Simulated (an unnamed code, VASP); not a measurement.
## In2TeO2: VASP beside the unnamed code

```
In Te O
1.0
     3.26176    0.00000    0.00000
     0.00000    3.26176    0.00000
     0.00000    0.00000    9.71551
In Te O
2 1 2
Direct
  0.00000 0.00000 0.84630
  0.00000 0.00000 0.15370
  0.50000 0.50000 0.50000
  0.50000 0.50000 0.00000
  0.00000 0.00000 0.50000
```

Alike in both runs: functional PBE; k mesh 6 × 6 × 2; occupations gaussian, width 0.1 eV; no spin polarisation.

The unnamed code relaxed the structure, and its values are those at the end. VASP's run is a single point on that final structure, the one shown.

```csv
,VASP,unnamed code
version,VASP 6.6.1,unnamed code
potentials or method,"VASP PAW PBE potentials, release 64 (In_d, Te, O)","scalar-relativistic, plane waves, PAW"
plane-wave cutoff (eV),520,420
valence electrons in the cell,44,54
```

|  | VASP | unnamed code | unnamed code less VASP |
| --- | --- | --- | --- |
| gap on the k mesh at the Fermi level (eV) | none | none | - |
| pressure (GPa) | -0.2 | -0.1 | +0.14 |
| rms of the force components (eV/Å) | 0.002 | 0.005 | +0.0036 |

A gap of «none» marks a metal or a gap that the smearing closes. VASP's potentials hold 44 valence electrons a cell and the unnamed code's 54, so a difference there can come from the potentials and not from the codes.

Neither program's run includes spin-orbit coupling.

Cost of the runs:

|  | VASP | unnamed code |
| --- | --- | --- |
| wall time | not given | 42 s |
| run on | 1 core | 1 thread |
| processor | virtual AMD Turin | Intel Xeon at 2.5 GHz (Skylake/Cascade Lake) |
| launch command | `mpirun -np 1 vasp_std > vasp.out` | `dft run input.yaml --threads 1 --pin off --max-ram 2560MiB --backend cpu --events-out ev --progress --plain --runs-dir out` |

Each time is that of a single run on a host shared with other jobs, which can slow it. The unnamed code's time covers its whole relaxation, of 4 steps. The unnamed code was a development build.
